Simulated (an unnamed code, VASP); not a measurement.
# One calculation of Si2Ni, two programs

Contents of INCAR:

```
SYSTEM = Si2Ni
PREC = Accurate
ENCUT = 520
EDIFF = 1E-6
ISMEAR = 0
SIGMA = 0.15
LREAL = .FALSE.
LASPH = .TRUE.
NELM = 60
ALGO = Normal
ISIF = 2
LWAVE = .FALSE.
LCHARG = .TRUE.
GGA = PE
LELF = .TRUE.
LVHAR = .TRUE.
NBANDS = 37
```

The input KPOINTS:

```
regular mesh
0
G
  14 14 5
  0 0 0
```

Contents of POSCAR:

```
Si2Ni
1.0
    2.7234129136     -2.7234129136      0.0000000000
    2.7234129136      0.0000000000     -2.7234129136
    5.8798385292      5.8798385292      5.8798385292
Si Ni
6 3
Direct
    0.6666666667      0.6666666667      0.3859972566
    1.0000000000      0.0000000000      0.0772118027
    0.3333333333      0.3333333333      0.6947827105
    0.6666666667      0.6666666667      0.8491754375
    1.0000000000      1.0000000000      0.5403899836
    0.3333333333      0.3333333333      0.2316045297
    0.0000000000      0.0000000000      0.7719790740
    0.3333333333      0.3333333333      0.4631936201
    0.6666666667      0.6666666667      0.1544081662
```

Input for the unnamed code:

```yaml
crystal:
  lattice:
    - [2.7234129136, -2.7234129136, 0.0]
    - [2.7234129136, 0.0, -2.7234129136]
    - [5.8798385292, 5.8798385292, 5.8798385292]
  atoms:
    - { symbol: Si, position: [0.6666666667, 0.6666666667, 0.3859972566] }
    - { symbol: Si, position: [1.0, 0.0, 0.0772118027] }
    - { symbol: Si, position: [0.3333333333, 0.3333333333, 0.6947827105] }
    - { symbol: Si, position: [0.6666666667, 0.6666666667, 0.8491754375] }
    - { symbol: Si, position: [1.0, 1.0, 0.5403899836] }
    - { symbol: Si, position: [0.3333333333, 0.3333333333, 0.2316045297] }
    - { symbol: Ni, position: [0.0, 0.0, 0.771979074] }
    - { symbol: Ni, position: [0.3333333333, 0.3333333333, 0.4631936201] }
    - { symbol: Ni, position: [0.6666666667, 0.6666666667, 0.1544081662] }
basis:
  ecutwfc: 420
kpoints:
  mp_grid: { grid: [14, 14, 5] }
hamiltonian:
  xc: pbe
scf:
  occupations: { method: gaussian, width: 0.15 }
output:
  forces: true
  stress: true
  eigenvalues: true
```

Alike in both runs: task single point; functional PBE; k mesh 14 × 14 × 5; occupations gaussian, width 0.15 eV; no spin polarisation.

|  | VASP | unnamed code |
| --- | --- | --- |
| version | VASP 6.6.1 | unnamed code |
| potentials or method | VASP PAW PBE potentials, release 64 (Si, Ni) | scalar-relativistic, plane waves, PAW |
| plane-wave cutoff (eV) | 520 | 420 |
| valence electrons in the cell | 54 | 78 |

|  | VASP | unnamed code | unnamed code less VASP |
| --- | --- | --- | --- |
| gap on the k mesh at the Fermi level (eV) | none | none | - |
| pressure (GPa) | -3.8 | -3.8 | -0.06 |
| traceless stress, the component that is largest in VASP (GPa) | -0.79 | -0.77 | +0.024 |
| rms of the force components (eV/Å) | 0.225 | 0.225 | +0.0003 |

Atom by atom the forces differ by 0.002 eV/Å (rms over components). A gap of «none» marks a metal or a gap that the smearing closes. The functional is the same, so the differences come from potentials, cutoffs and numerics. VASP's potentials hold 54 valence electrons a cell and the unnamed code's 78, so a difference there can come from the potentials and not from the codes.

Time and hardware:

|  | unnamed code | VASP |
| --- | --- | --- |
| wall time | 25 s | not given |
| run on | 2 threads | 1 core |
| processor | Arm Neoverse V1 | Intel Xeon 6975P-C (Granite Rapids) |
| launch command | `dft run input.yaml --threads 2 --pin off --max-ram 5120MiB --backend cpu --events-out ev --progress --plain --runs-dir out` | `mpirun -np 1 vasp_std > vasp.out` |

Each time is that of a single run on a shared host, so it is rough. A run may also have computed things that aren't shown. The unnamed code was a development build.
